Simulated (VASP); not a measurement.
Sb2PtAu2, 10 atoms in the cell. The structure is orthorhombic, space group Ibam (No. 72). The conventional cell has a = 6.442 Å, b = 11.310 Å, c = 5.740 Å, α = 90.00°, β = 90.00°, γ = 90.00°. Sb (site symmetry m) has 6 Au at 2.71 to 3.77 Å and 2 Pt at 2.71 Å and 2 Sb at 3.72 Å within 3.8 Å. Pt (site symmetry 222) has 4 Sb at 2.71 Å and 2 Pt at 2.87 Å and 4 Au at 2.89 Å within 3.6 Å. Au (site symmetry m) has 5 Sb at 2.71 to 2.98 Å and 2 Pt at 2.89 Å and 3 Au at 3.36 to 3.59 Å within 3.6 Å. 

| Quantity | Value |
| --- | --- |
| Program | VASP 6.6.1 |
| Task | single point |
| Functional | PBEsol |
| Potentials or basis | VASP PAW PBE potentials, release 64 (Sb, Pt, Au) |
| Cutoff | 500 eV |
| k mesh | 6 × 6 × 6 |
| Occupations | fermi-dirac, width 0.03 eV |
| Spin | no spin polarisation |
| Dipole correction | no |
| Further INCAR settings | ALGO = Normal; EDIFF = 1e-06; NBANDS = 53 |

Potentials or basis: VASP PAW PBE potentials, release 64 (Sb, Pt, Au).

The run is started by

```sh
$ cat potpaw_PBE.64/Sb/POTCAR potpaw_PBE.64/Pt/POTCAR potpaw_PBE.64/Au/POTCAR > POTCAR
$ mpirun -np 1 vasp_std > vasp.out
```

Hardware: 1 thread of Intel Xeon 8259CL (shared host).

Question: How long does it take, and how much memory?

Answer: Run time: 21 min on 1 thread of Intel Xeon 8259CL (shared host), peak memory 0.67 GiB. Counts: scf iterations 14, k points 46.
